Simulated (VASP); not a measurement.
The system is VN.

```
V N
1.0
     0.00000    2.06400    2.06400
     2.06400    0.00000    2.06400
     2.06400    2.06400    0.00000
V N
1 1
Direct
  0.00000 0.00000 0.00000
  0.50000 0.50000 0.50000
```

Base run:

```yaml
Program: VASP 6.6.1
Functional: PBEsol
Potentials_or_basis: VASP PAW PBE potentials, release 64 (V_sv, N)
Cutoff: 520 eV
k_mesh: 19 × 19 × 19
Occupations: fermi-dirac, width 0.05 eV
Spin: collinear spin, ferromagnetic start
Starting_moments: "[2.0, 0.0] μB"
```

Its results: band gap on the k mesh zero (filled and empty bands overlap); pressure -12.0 GPa; net moment 0.00 μB per cell.

**Question.** The run is repeated on the same cell with these changes: functional from PBEsol to LDA; potentials or basis from VASP PAW PBE potentials, release 64 (V_sv, N) to VASP PAW LDA potentials, release 64 (V_sv, N). What comes out?

**Answer.** Band gap on the k mesh zero (filled and empty bands overlap); pressure -19.1 GPa; net moment 0.00 μB per cell.

Caveats: the cell stands under tension; the moments typed at the start vanished in this run; the PAW data sets were made with another functional, which shifts forces and pressure a little (at least some runs).

Of two timed runs behind this (inputs of 2 atoms), the shorter took 4 min of wall time and the longer 4.9 min, on one MPI rank of virtual AMD Turin. Launch command: `mpirun -np 1 vasp_std > vasp.out`. The hosts were shared, so the times are rough.
